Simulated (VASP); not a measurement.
# Bi (R-3m) in VASP: settings compared, part 2 of 2

VASP 6.6.1. The steps go on from the part before.

### Step 4. Electric field gradients, r2SCAN

The input, POSCAR:

```
Bi
1.0
    2.2729996784      1.3123169762      3.9540000000
   -2.2729996784      1.3123169762      3.9540000000
    0.0000000000     -2.6246339523      3.9540000000
Bi
2
Direct
    0.2338900000      0.2338900000      0.2338900000
    0.7661100000      0.7661100000      0.7661100000
```

The input, INCAR.step1:

```
  ALGO = Normal
  EDIFF = 1E-5
  ENCUT = 440
  GGA = PE
  GGA_COMPAT = False
  ISMEAR = -1
  LASPH = True
  LCHARG = False
  LREAL = False
  LWAVE = True
  NBANDS = 22
  NELM = 120
  PREC = Accurate
  SIGMA = 0.03
```

The input, INCAR.step2:

```
  ALGO = Normal
  EDIFF = 1E-8
  ENCUT = 440
  GGA_COMPAT = False
  ISIF = 2
  ISMEAR = -1
  ISTART = 1
  LASPH = True
  LCHARG = False
  LEFG = True
  LMIXTAU = True
  LREAL = False
  LWAVE = False
  METAGGA = R2SCAN
  NBANDS = 22
  NELM = 120
  PREC = Accurate
  SIGMA = 0.03
```

The input, KPOINTS:

```
k-points
0
Gamma
  11 11 11
```

Potentials or basis: VASP PAW PBE potentials, release 64 (Bi_d).

On the command line:

```sh
$ cat potpaw_PBE.64/Bi_d/POTCAR > POTCAR
$ cp INCAR.step1 INCAR
$ mpirun -np 1 vasp_std > vasp.out
$ cp INCAR.step2 INCAR
$ mpirun -np 1 vasp_std > vasp.out
```

OUTCAR:

```text
EDIFF = 1E-8
   ENCUT = 440
   ISIF = 2
   ISMEAR = -1
   ISTART = 1
   LASPH = True
   LREAL = False
   METAGGA = R2SCAN
   NELM = 120
   PREC = Accurate

 ion  position               nearest neighbor table
   1  0.234  0.234  0.234-   2 3.07   2 3.07   2 3.07   2 3.53   2 3.53   2 3.53
   2  0.766  0.766  0.766-   1 3.07   1 3.07   1 3.07   1 3.53   1 3.53   1 3.53

  LATTYP: Found a trigonal (rhomboedric) cell.
 ALAT       =     4.7458212550
 COS(alpha) =     0.5412184017

  Lattice vectors:

 A1 = (   2.2729996784,   1.3123169762,   3.9540000000)
 A2 = (  -2.2729996784,   1.3123169762,   3.9540000000)
 A3 = (   0.0000000000,  -2.6246339523,   3.9540000000)

Analysis of symmetry for initial positions (statically):
=====================================================================
 Subroutine PRICEL returns:
 Original cell was already a primitive cell.

 Routine SETGRP: Setting up the symmetry group for a
[... 790 lines left out ...]
      direct lattice vectors                 reciprocal lattice vectors
     2.272999678  1.312316976  3.954000000     0.219973634  0.127001837  0.084302816
    -2.272999678  1.312316976  3.954000000    -0.219973634  0.127001837  0.084302816
     0.000000000 -2.624633952  3.954000000     0.000000000 -0.254003674  0.084302816

 POSITION                                       TOTAL-FORCE (eV/Angst)
 -----------------------------------------------------------------------------------
      0.00000      0.00000      2.77440         0.000000      0.000000      0.016823
      0.00000      0.00000      9.08760         0.000000     -0.000000     -0.016823
 -----------------------------------------------------------------------------------
    total drift:                               -0.000000     -0.000000      0.000000

  FREE ENERGIE OF THE ION-ELECTRON SYSTEM (eV)
  ---------------------------------------------------
  free  energy   TOTEN  =      -116.9954909993 eV

  energy  without entropy=     -116.9950797828  energy(sigma->0) =     -116.99528539

 Electric field gradients (V/A^2)
---------------------------------------------------------------------
 ion       V_xx      V_yy      V_zz      V_xy      V_xz      V_yz
---------------------------------------------------------------------
   1      30.890    30.890   -61.780    -0.000     0.000    -0.000
   2      30.890    30.890   -61.780    -0.000    -0.000    -0.000
---------------------------------------------------------------------

 Electric field gradients after diagonalization (V/A^2)
 (convention: |V_zz| > |V_xx| > |V_yy|)
----------------------------------------------------------------------
 ion       V_xx      V_yy      V_zz     asymmetry (V_yy - V_xx)/ V_zz
----------------------------------------------------------------------
   1      30.890    30.890   -61.780       0.000
   2      30.890    30.890   -61.780       0.000
----------------------------------------------------------------------

           NMR quadrupolar parameters

 Cq : quadrupolar parameter    Cq=e*Q*V_zz/h
 eta: asymmetry parameters     (V_yy - V_xx)/ V_zz
 Q  : nuclear electric quadrupole moment in mb (millibarn)
----------------------------------------------------------------------
 ion       Cq(MHz)       eta       Q (mb)
----------------------------------------------------------------------
   1      -0.149       0.000       1.000
   2      -0.149       0.000       1.000
----------------------------------------------------------------------
```

OUTCAR.step1:

```text
EDIFF = 1E-5
   ENCUT = 440
   GGA = PE
   ISMEAR = -1
   LASPH = True
[... 821 lines left out ...]
      0.00000      0.00000      2.77440         0.000000      0.000000      0.199073
      0.00000      0.00000      9.08760         0.000000     -0.000000     -0.199073
 -----------------------------------------------------------------------------------
    total drift:                               -0.000000     -0.000000      0.000000

  FREE ENERGIE OF THE ION-ELECTRON SYSTEM (eV)
  ---------------------------------------------------
  free  energy   TOTEN  =        -7.7611784033 eV

  energy  without entropy=       -7.7605596806  energy(sigma->0) =       -7.76086904
```

OSZICAR.step1:

```text
N       E                     dE             d eps       ncg     rms          rms(c)
DAV:   1     0.293395202218E+03    0.29340E+03   -0.14906E+04  6424   0.147E+03
DAV:   2     0.167906659181E+02   -0.27660E+03   -0.26983E+03  6556   0.409E+02
DAV:   3    -0.693976154490E+01   -0.23730E+02   -0.23512E+02  7810   0.137E+02
DAV:   4    -0.773246205746E+01   -0.79270E+00   -0.79244E+00  8068   0.280E+01
DAV:   5    -0.776331698611E+01   -0.30855E-01   -0.30854E-01  9088   0.488E+00    0.106E+00
DAV:   6    -0.776094573236E+01    0.23713E-02   -0.16013E-02  8686   0.133E+00    0.638E-01
DAV:   7    -0.776095442760E+01   -0.86952E-05   -0.11160E-02  8044   0.120E+00    0.109E-01
DAV:   8    -0.776115697012E+01   -0.20254E-03   -0.14119E-03  7636   0.415E-01    0.230E-02
DAV:   9    -0.776117883363E+01   -0.21864E-04   -0.53078E-05  7802   0.561E-02    0.102E-02
DAV:  10    -0.776117840331E+01    0.43032E-06   -0.72324E-06  5296   0.235E-02
   1 F= -.77611784E+01 E0= -.77608690E+01  d E =-.618723E-03
```

Run time: 12 min. Hardware: 1 thread of Oxide Virtual Turin-like, shared host; peak memory 0.24 GiB.

Results:

| Quantity | Value |
| --- | --- |
| Free energy | -116.9955 eV |
| Pressure | 0.9 GPa |
| Largest force | 0.017 eV/Å |
| Band gap on the k mesh | zero (bands 15 and 16 overlap by 0.03 eV) |
| Largest electric field gradient by atom | Bi -61.8 V/Å² |

Forces in eV/Å, atoms in the order of the input:
```
Bi   0.000  0.000  0.017
Bi   0.000  0.000 -0.017
```

Electric field gradients, principal values (V/Å²):
```
atom   least  middle  greatest (by size)
1 Bi  30.890  30.890             -61.780
2 Bi  30.890  30.890             -61.780
```

Caveat: without QUAD_EFG the Cq values of the log hold for a quadrupole moment of 1 mb, not for the nuclei; the PAW data sets were made with another functional, which shifts forces and pressure a little; spin-orbit coupling is left out, which moves the levels of the heavy elements.
